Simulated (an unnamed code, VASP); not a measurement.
**Na2IF: VASP beside the unnamed code**

Contents of POSCAR:

```
Na2IF
1.0
    1.9577025870      1.1302801156      6.2818793209
   -1.9577025870      1.1302801156      6.2818793209
    0.0000000000     -2.2605602312      6.2818793209
F I Na
1 1 2
Direct
    1.0000000000      0.0000000000      0.0000000000
    0.5000000000      0.5000000000      0.5000000000
    0.2727987692      0.2727987692      0.2727987692
    0.7272012308      0.7272012308      0.7272012308
```

INCAR.step1

```
SYSTEM = Na2IF
  ALGO = Normal
  EDIFF = 1E-4
  ENCUT = 520
  GGA = PE
  ISMEAR = 0
  LASPH = .TRUE.
  LCHARG = .FALSE.
  LREAL = .FALSE.
  LWAVE = .TRUE.
  NBANDS = 22
  NELM = 80
  PREC = Accurate
  SIGMA = 0.01
```

The input INCAR.step2:

```
SYSTEM = Na2IF
  ALGO = Normal
  EDIFF = 1E-6
  ENCUT = 520
  ISIF = 2
  ISMEAR = 0
  ISTART = 1
  LASPH = .TRUE.
  LCHARG = .TRUE.
  LELF = .TRUE.
  LMIXTAU = .TRUE.
  LREAL = .FALSE.
  LVHAR = .TRUE.
  LWAVE = .FALSE.
  METAGGA = R2SCAN
  NBANDS = 22
  NELM = 80
  PREC = Accurate
  SIGMA = 0.01
```

KPOINTS

```
k-points
0
G
  6 6 6
  0 0 0
```

Input for the unnamed code:

```yaml
crystal:
  lattice:
    - [1.957702587, 1.1302801156, 6.2818793209]
    - [-1.957702587, 1.1302801156, 6.2818793209]
    - [0.0, -2.2605602312, 6.2818793209]
  atoms:
    - { symbol: F, position: [1.0, 0.0, 0.0] }
    - { symbol: I, position: [0.5, 0.5, 0.5] }
    - { symbol: Na, position: [0.2727987692, 0.2727987692, 0.2727987692] }
    - { symbol: Na, position: [0.7272012308, 0.7272012308, 0.7272012308] }
kpoints:
  mp_grid: { grid: [6, 6, 6] }
hamiltonian:
  xc: r2scan
scf:
  occupations: { method: fixed }
  n_extra_bands: 5
output:
  forces: true
  stress: true
  eigenvalues: true
```

Alike in both runs: task single point; functional r2SCAN; k mesh 6 × 6 × 6; no spin polarisation.

```csv
,VASP,unnamed code
version,VASP 6.6.1,unnamed code
potentials or method,"VASP PAW PBE potentials, release 64 (F, I, Na_pv)","plane waves, PAW"
plane-wave cutoff (eV),520,500
occupations,"gaussian, width 0.01 eV",fixed
valence electrons in the cell,28,42
```

|  | VASP | unnamed code | unnamed code less VASP |
| --- | --- | --- | --- |
| gap on the k mesh at the Fermi level (eV) | 2.53 | 2.52 | -0.012 |
| pressure (GPa) | 1.7 | 1.9 | +0.25 |
| traceless stress, the component that is largest in VASP (GPa) | -0.15 | -0.15 | +0.004 |
| rms of the force components (eV/Å) | 0.041 | 0.041 | -0.0001 |

VASP's potentials were made for PBE, not for r2SCAN. Atom by atom the forces differ by 0.000 eV/Å (rms over components). VASP's potentials hold 28 valence electrons a cell and the unnamed code's 42, so a difference there can come from the potentials and not from the codes.

Neither program's run includes spin-orbit coupling.

Cost of the runs:

- unnamed code: 5.1 s of wall time on 2 threads of an Arm Neoverse V2, started by `dft run input.yaml --threads 2 --pin off --max-ram 2764MiB --backend cpu --events-out ev --progress --plain --runs-dir out`.

Each run was timed once on a shared host, so it is rough. A run may also have computed things that aren't shown. The unnamed code was a development build.
